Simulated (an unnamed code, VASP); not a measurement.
# One calculation of LaH, two programs

```
La H
1.0
     0.00000    2.55089    2.55089
     2.55089    0.00000    2.55089
     2.55089    2.55089    0.00000
La H
1 1
Direct
  0.00000 0.00000 0.00000
  0.50000 0.50000 0.50000
```

Alike in both runs: task single point; functional PBE; k mesh 14 × 14 × 14; occupations gaussian, width 0.1 eV; no spin polarisation.

|  | VASP | unnamed code |
| --- | --- | --- |
| version | VASP 6.6.1 | unnamed code |
| potentials or method | VASP PAW PBE potentials, release 64 (La, H) | scalar-relativistic, plane waves, PAW |
| plane-wave cutoff (eV) | 520 | 420 |
| valence electrons in the cell | 12 | 12 |

```csv
,VASP,unnamed code,unnamed code less VASP
gap on the k mesh at the Fermi level (eV),none,none,-
pressure (GPa),5.6,5.6,+0.07
```

A gap of «none» marks a metal or a gap that the smearing closes. The functional is the same, so the differences come from potentials, cutoffs and numerics.

Spin-orbit coupling is off throughout.

Time and hardware:

- unnamed code: 2.7 s of wall time on 1 thread of an Arm Neoverse V1, started by `dft run input.yaml --threads 1 --pin off --max-ram 2560MiB --backend cpu --events-out ev --progress --plain --runs-dir out`.

Each time is that of a single run on a host shared with other jobs, which can slow it. A time includes anything else that the run computed. The unnamed code was a development build.
